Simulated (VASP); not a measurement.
# Zn48O49 (a cell with a defect) in VASP: single point with PBE

Aim: the single point of Zn48O49 (a cell with a defect) with PBE.

Everything below comes from runs of VASP 6.6.1. Logs are shortened: lines on timing, memory, paths and dates and some standing lists are left out, and cuts for length are marked.

## 1. The cell of the first run

The cell holds a defect, 97 atoms: a = 11.362 Å, b = 11.362 Å, c = 10.588 Å, α = 90.00°, β = 90.00°, γ = 120.00°.

## 2. Single point, PBE

INCAR reads:

```
SYSTEM = Zn48O49
PREC     = Accurate       ! precision mode
ENCUT    = 520            ! plane-wave cutoff, eV
EDIFF    = 1E-6           ! SCF threshold, eV
ISMEAR   = -1             ! smearing method
SIGMA    = 0.01           ! smearing width, eV
LREAL    = Auto         
LASPH    = .True.         ! aspherical terms in the spheres
NELM     = 120            ! most SCF steps
ALGO     = Normal         ! electronic algorithm
ISIF     = 2              ! what is computed and relaxed
LWAVE    = .False.        ! write WAVECAR
LCHARG   = .False.        ! write CHGCAR
GGA      = PE             ! functional
NBANDS   = 489            ! bands
NELECT   = 872.0        
GGA_COMPAT= .False.
```

KPOINTS reads:

```
regular mesh
0
Gamma
  1 1 1
  0 0 0
```

POSCAR reads:

```
Zn48O49
1.0
    9.8397449800      5.6809794100      0.0000000000
   -9.8397449800      5.6809794100      0.0000000000
    0.0000000000      0.0000000000     10.5880969600
Zn O
48 49
Direct
    0.0019232198      0.1654480415      0.2543165211
    0.1635545412     -0.0018849094      0.2543115511
    0.3354200524      0.3333463750      0.2452508728
    0.0162963087      0.3333481492      0.0078094049
    0.1727151483      0.1654082155     -0.0007215388
    0.3170936359     -0.0162480067      0.0078035619
   -0.0031661896      0.1675623008      0.7504883954
    0.1707556171      0.0032083371      0.7504872820
    0.3319626378      0.3333474356      0.7489761406
   -0.0044915574      0.3333514662      0.5018950942
    0.1676687564      0.1684015527      0.5021802153
    0.3378705926      0.0045324406      0.5018989375
   -0.0020447439      0.6646131503      0.2452443834
    0.1698259719      0.5012548763      0.2543131131
    0.3314537364      0.8302155294      0.2543144146
   -0.0072753855      0.8273105201     -0.0007270729
    0.1606565696      0.6593820337     -0.0007251712
    0.3406522849      0.5012776932     -0.0007229198
    0.0014153847      0.6680748503      0.7489749114
    0.1626259551      0.4991440618      0.7504867333
    0.3365456269      0.8374191449      0.7504879692
    0.0007659986      0.8323696273      0.5021813757
    0.1657086140      0.6674240768      0.5021806549
    0.3326126832      0.4982938993      0.5021817006
    0.4984769432      0.1651363796      0.2399380386
    0.6666884137      0.0020733060      0.2452627864
    0.8349037668      0.3333481375      0.2399292801
    0.5124242728      0.3333562583     -0.0113821237
    0.6666929518      0.1790466974     -0.0113517669
    0.8346312940      0.0073127786     -0.0007171258
    0.5103592183      0.1770278227      0.7548425664
    0.6666876685     -0.0013748882      0.7489827275
    0.8230332538      0.3333610330      0.7548359310
    0.4994564820      0.3333539140      0.4914861837
    0.6666905492      0.1661163232      0.4915057838
    0.8316382236     -0.0007228195      0.5021848972
    0.4987803626      0.6685791632      0.2543181157
    0.6666893220      0.5015664821      0.2399048529
    0.8346008155      0.8364891850      0.2543169730
    0.4987433094      0.8393679364     -0.0007167677
    0.6666879940      0.6829766313      0.0078184839
    0.8209386140      0.4876010685     -0.0113924354
    0.5008934511      0.6634954100      0.7504872258
    0.6666922220      0.4897169471      0.7548213359
    0.8324857250      0.8292920968      0.7504864270
    0.5017392374      0.8343284769      0.5021837862
    0.6666895434      0.6621689799      0.5018835081
    0.8339238854      0.5005882115      0.4914770597
   -0.0009270729      0.1663531945      0.4433785018
    0.1673101244      0.0009666176      0.4433739379
    0.3295252340      0.3333490265      0.4340565511
    0.0070339022      0.3333496669      0.1971651343
    0.1669313713      0.1648546073      0.1895250274
    0.3263501502     -0.0069894693      0.1971591769
    0.0065435789      0.1658156760      0.9395228543
    0.1593085336     -0.0065066094      0.9395230720
    0.3370501511      0.3333422292      0.9387094334
   -0.0061768367      0.3333521344      0.6917846243
    0.1629604570      0.1662730083      0.6906740298
    0.3395565061      0.0062192846      0.6917854823
    0.0038559554      0.6705166545      0.4340498179
    0.1660693515      0.5003470414      0.4433757032
    0.3343055729      0.8339704849      0.4433764606
   -0.0020460103      0.8331044883      0.1895206117
    0.1664472003      0.6646132732      0.1895221016
    0.3354254839      0.5018396657      0.1895242127
   -0.0036821313      0.6629728770      0.9387069429
    0.1740714788      0.5008763593      0.9395218927
    0.3268330559      0.8259641841      0.9395230803
    0.0033395821      0.8370780677      0.6906753207
    0.1704183790      0.6700014141      0.6906744300
    0.3300396866      0.5004259809      0.6906756695
    0.4996640803      0.1663220042      0.4310087601
    0.6666895995     -0.0038100236      0.4340690035
    0.8337150878      0.3333460623      0.4310035750
    0.5000123956      0.3333419204      0.1850306989
    0.6666874905      0.1666688773      0.1850453779
    0.8351829485      0.0020868117      0.1895296273
    0.4778109844      0.1444477772      0.9584440138
    0.6666875528      0.0036952656      0.9387177677
    0.8555765597      0.3333167506      0.9584567277
    0.4877358870      0.3333519459      0.6745442482
    0.6666882685      0.1544072189      0.6745688008
    0.8337639518     -0.0032958716      0.6906781542
    0.4996886315      0.6657327151      0.4433802265
    0.6666874120      0.5003789348      0.4309883318
    0.8336898718      0.8327335117      0.4433794246
    0.4981945834      0.8335919287      0.1895299972
    0.6666898663      0.6737029315      0.1971757027
    0.8333624710      0.5000163198      0.1850267315
    0.4991508708      0.6731998223      0.9395207095
    0.6666805308      0.5222696002      0.9584927742
    0.8342252121      0.8407363239      0.9395205531
    0.4996139700      0.8296275320      0.6906770853
    0.6666898352      0.6604927857      0.6917790140
    0.8456473448      0.5123112143      0.6745327143
    0.6667069334      0.3334093022     -0.1607612430
```

Potentials or basis: VASP PAW PBE potentials, release 64 (Zn, O).

The run is started by

```
> cat potpaw_PBE.64/Zn/POTCAR potpaw_PBE.64/O/POTCAR > POTCAR
> mpirun -np 1 vasp_gam > vasp.out
```

OUTCAR:

```text
SYSTEM = Zn48O49
   PREC = Accurate
   ENCUT = 520
   EDIFF = 1E-6
   ISMEAR = -1
   LREAL = Auto
   LASPH = .True.
   NELM = 120
   ISIF = 2
   GGA = PE
   NELECT = 872.0

 ion  position               nearest neighbor table
   1  0.002  0.165  0.254-  52 1.97  78 2.00  53 2.00  49 2.00
   2  0.164  0.998  0.254-  54 1.97  53 2.00  64 2.00  50 2.00
   3  0.335  0.333  0.245-  76 1.98  51 2.00  53 2.00  66 2.00
   4  0.016  0.333  0.008-  81 1.90  68 1.99  55 1.99  52 2.01
   5  0.173  0.165  0.999-  56 1.99  55 1.99  57 1.99  53 2.02
   6  0.317  0.984  0.008-  79 1.90  56 1.99  69 1.99  54 2.01
[... 91 lines left out ...]
  95  0.667  0.660  0.692-  45 2.00  43 2.00  47 2.01  44 2.05
  96  0.846  0.512  0.675-  19 1.94  48 1.94  33 2.10  44 2.10
  97  0.667  0.333  0.839-  44 1.99  33 1.99  31 1.99  42 2.36  28 2.36  29 2.36

  LATTYP: Found a hexagonal cell.
 ALAT       =    11.3619588244
 C/A-ratio  =     0.9318901013

  Lattice vectors:

 A1 = (   9.8397449800,   5.6809794100,   0.0000000000)
 A2 = (  -9.8397449800,   5.6809794100,   0.0000000000)
 A3 = (   0.0000000000,   0.0000000000,  10.5880969600)

Analysis of symmetry for initial positions (statically):
=====================================================================
 Subroutine PRICEL returns:
 Original cell was already a primitive cell.

 Routine SETGRP: Setting up the symmetry group for a
 hexagonal supercell.

 Subroutine GETGRP returns: Found  1 space group operations
 (whereof  1 operations were pure point group operations)
 out of a pool of 24 trial point group operations.

The static configuration has the point symmetry C_1 .

Analysis of symmetry for dynamics (positions and initial velocities):
=====================================================================
 Subroutine PRICEL returns:
 Original cell was already a primitive cell.

 Routine SETGRP: Setting up the symmetry group for a
 hexagonal supercell.

 Subroutine GETGRP returns: Found  1 space group operations
 (whereof  1 operations were pure point group operations)
 out of a pool of 24 trial point group operations.

The dynamic configuration has the point symmetry C_1 .

 Subroutine INISYM returns: Found  1 space group operations
 (whereof  1 operations are pure point group operations),
 and found     1 'primitive' translations

[... 261 lines left out ...]
   LREAL  =      T    real-space projection
   EDIFFG = 0.1E-04   stopping-criterion for IOM
   NSW    =      0    number of steps for IOM
   IBRION =     -1    ionic relax: 0-MD 1-quasi-New 2-CG
   NFREE  =      0    steps in history (QN), initial steepest desc. (CG)
   ISIF   =      2    stress and relaxation
   ISYM   =      2    0-nonsym 1-usesym 2-fastsym
   POTIM  = 0.5000    time-step for ionic-motion
   TEBEG  =    0.0;   TEEND  =   0.0 temperature during run
   PSTRESS=    0.0 pullay stress
   NELECT =     872.0000    total number of electrons
   NUPDOWN=      -1.0000    fix difference up-down
   EMIN   =  10.00;   EMAX   =-10.00  energy-range for DOS
   EFERMI =   0.00;   METHOD = LEGACY
   ISMEAR =    -1;   SIGMA  =   0.01  broadening in eV -4-tet -1-fermi 0-gaus
   EFERMI_NEDOS =   21; number of points for ismear=-14 and -15
   IALGO  =     38    algorithm
   IMIX   =      4    mixing-type and parameters
     AMIX     =   0.40;   BMIX     =  1.00
     AMIX_MAG =   1.60;   BMIX_MAG =  1.00
  volume/ion in A,a.u.               =      12.20        82.35
  Fermi-wavevector in a.u.,A,eV,Ry     =   1.478525  2.794007 29.742828  2.186036
  Thomas-Fermi vector in A             =   2.592795
   LORBIT       =      0    0 simple, 1 ext, 2 COOP (PROOUT), +10 PAW based schemes
   GGA     = PE    functional components
   LHFCALC =     F    Hartree Fock is set to
   AEXX    =    0.0000 exact exchange contribution
   IVDW    =     0    specifies the selected vdW correction
   LEPSILON=     F    determine dielectric tensor
   LRPA    =     F    only Hartree local field effects (RPA)
 non-spin polarized calculation
  energy-cutoff  :      520.00
  volume of cell :     1183.74
 maximum number of plane-waves:     15968
 NGX is ok and might be reduce to    90
   NGX = 43   NGY = 43   NGZ = 39

 number of electron     872.0000216 magnetization

 Free energy of the ion-electron system (eV)
  ---------------------------------------------------
  ext. energy  EPLUGINS =         0.00000000
  ---------------------------------------------------
  free energy    TOTEN  =      -427.10886368 eV

  energy without entropy =     -427.10867395  energy(sigma->0) =     -427.10876881

 E-fermi :   1.6646     XC(G=0): -10.7922

 val. band max:        1.5825085600   @ k =   0.0000   0.0000   0.0000
 cond. band min:       1.7399353703   @ k =   0.0000   0.0000   0.0000
 fundamental gap:      0.1574268103
 Fermi energy:         1.6645906228

 k-point     1 :       0.0000    0.0000    0.0000
  band No.  band energies     occupation
      1     -16.9165      2.00000
      2     -16.6179      2.00000
      3     -16.5916      2.00000
      4     -16.5839      2.00000
      5     -16.5816      2.00000
      6     -16.5815      2.00000
[... 440 lines left out ...]
    447       5.8921      0.00000
    448       5.9484      0.00000
 [bands above 448 left out]

------------------------ aborting loop because EDIFF is reached ----------------------------------------

  FORCE on cell =-STRESS in cart. coord.  units (eV):
  Direction    XX          YY          ZZ          XY          YZ          ZX
  --------------------------------------------------------------------------------------
  -------------------------------------------------------------------------------------
  Total       27.0358268     27.0299394     24.3880612     -0.0025895     -0.0029871      0.0012120
  in kB       36.5927690     36.5848005     33.0090400     -0.0035049     -0.0040430      0.0016405
  external PRESSURE =      35.3955365 kB  Pullay stress =       0.0000000 kB

 VOLUME and BASIS-vectors are now :
 -----------------------------------------------------------------------------
  energy-cutoff  :      520.00
  volume of cell :     1183.74
      direct lattice vectors                 reciprocal lattice vectors
     9.839744980  5.680979410  0.000000000     0.050814325  0.088012993  0.000000000
    -9.839744980  5.680979410  0.000000000    -0.050814325  0.088012993  0.000000000
     0.000000000  0.000000000 10.588096960     0.000000000  0.000000000  0.094445678

 POSITION                                       TOTAL-FORCE (eV/Angst)
 -----------------------------------------------------------------------------------
     -1.60904      0.95083      2.69273         0.006737     -0.004022      0.005128
     -8.21186      6.59942      2.69268        -0.006864     -0.003549      0.005109
      0.02040      3.79925      2.59674        -0.002637     -0.001479     -0.002424
     -3.11971      1.98632      0.08269         0.033486      0.019266      0.012811
      0.07190      1.92087     10.58046         0.002870      0.005125      0.006149
     -6.55975      7.39008      0.08262        -0.000018     -0.038582      0.012785
[... 89 lines left out ...]
      3.27994      7.71453      7.14202         0.000055     -0.023452      0.013750
      3.27956      5.68164      8.88594         0.000699     -0.000645      0.082640
 -----------------------------------------------------------------------------------
    total drift:                               -0.000225      0.001828      0.009998

  FREE ENERGIE OF THE ION-ELECTRON SYSTEM (eV)
  ---------------------------------------------------
  free  energy   TOTEN  =      -427.1088636756 eV

  energy  without entropy=     -427.1086739512  energy(sigma->0) =     -427.10876881
```

Run time: 71 min. Hardware: 1 thread of Intel Xeon 8259CL, shared host; peak memory 1.3 GiB.

What came out:

```yaml
Free_energy: -427.1089 eV
Largest_force: 0.083 eV/Å
```

Forces in eV/Å, atoms in the order of the input:
```
Zn   0.007 -0.004  0.005
Zn  -0.007 -0.004  0.005
Zn  -0.003 -0.001 -0.002
Zn   0.033  0.019  0.013
Zn   0.003  0.005  0.006
Zn   0.000 -0.039  0.013
Zn  -0.002 -0.003  0.000
Zn  -0.001  0.003  0.000
Zn  -0.014 -0.008  0.010
Zn   0.003  0.002 -0.001
Zn   0.001  0.000  0.000
Zn   0.000 -0.004 -0.001
Zn   0.000  0.003 -0.002
Zn   0.000  0.008  0.005
Zn   0.007 -0.004  0.005
Zn   0.003 -0.005  0.006
Zn  -0.003 -0.005  0.006
Zn   0.006  0.000  0.006
Zn   0.000  0.017  0.010
Zn  -0.004 -0.001  0.000
Zn   0.001  0.003  0.000
Zn   0.000 -0.001 -0.001
Zn   0.000 -0.001  0.000
Zn   0.001  0.001 -0.001
Zn   0.000 -0.004 -0.001
Zn   0.003 -0.002 -0.002
Zn   0.004  0.002  0.000
Zn  -0.004 -0.003  0.001
Zn   0.004 -0.003  0.001
Zn  -0.006  0.000  0.006
Zn   0.000 -0.052 -0.017
Zn   0.014 -0.008  0.010
Zn   0.045  0.026 -0.017
Zn   0.003  0.002 -0.019
Zn  -0.003  0.002 -0.019
Zn  -0.001  0.001 -0.001
Zn  -0.007 -0.004  0.005
Zn  -0.004  0.002  0.000
Zn   0.000  0.008  0.005
Zn  -0.003  0.005  0.006
Zn  -0.033  0.019  0.013
Zn   0.000  0.005  0.001
Zn   0.002 -0.003  0.000
Zn  -0.045  0.026 -0.017
Zn   0.004 -0.001  0.000
Zn  -0.001  0.000 -0.001
Zn  -0.003  0.002 -0.001
Zn   0.000 -0.004 -0.019
O   -0.003  0.003  0.003
O    0.004  0.000  0.003
O   -0.001 -0.001 -0.003
O   -0.008 -0.004  0.000
O    0.000 -0.001 -0.003
O    0.000  0.010 -0.001
O    0.001  0.002 -0.003
O    0.001 -0.001 -0.004
O    0.014  0.008  0.007
O   -0.014 -0.008  0.005
O   -0.006 -0.003  0.005
O    0.000  0.016  0.004
O    0.000  0.002 -0.003
O    0.002 -0.004  0.003
O   -0.004  0.000  0.003
O    0.000  0.001 -0.003
O    0.000  0.001 -0.003
O    0.000  0.000 -0.003
O    0.000 -0.015  0.007
O    0.002  0.000 -0.003
O   -0.001 -0.001 -0.003
O    0.001  0.006  0.005
O    0.000  0.006  0.005
O   -0.005 -0.003  0.005
O    0.000  0.006 -0.009
O    0.002 -0.001 -0.003
O   -0.005 -0.002 -0.008
O   -0.002 -0.001 -0.025
O    0.002 -0.001 -0.025
O    0.001  0.000 -0.003
O   -0.001  0.013 -0.025
O   -0.013  0.007  0.007
O   -0.012 -0.007 -0.025
O    0.020  0.011  0.014
O   -0.020  0.011  0.013
O    0.005 -0.003  0.005
O    0.003  0.003  0.003
O    0.005 -0.002 -0.009
O   -0.002 -0.004  0.003
O    0.000 -0.001 -0.003
O    0.008 -0.004  0.000
O    0.000  0.002 -0.025
O   -0.001  0.002 -0.003
O    0.011 -0.006 -0.023
O   -0.002  0.000 -0.003
O    0.005 -0.003  0.005
O    0.014 -0.008  0.004
O    0.000 -0.023  0.014
O    0.001 -0.001  0.083
```

Caveat: the k points lie up to 0.64 Å⁻¹ apart; the cell carries a net charge on a neutralising background, which shifts energy and pressure; the cell is charged against a uniform background, so pressure and absolute levels hang on convention.
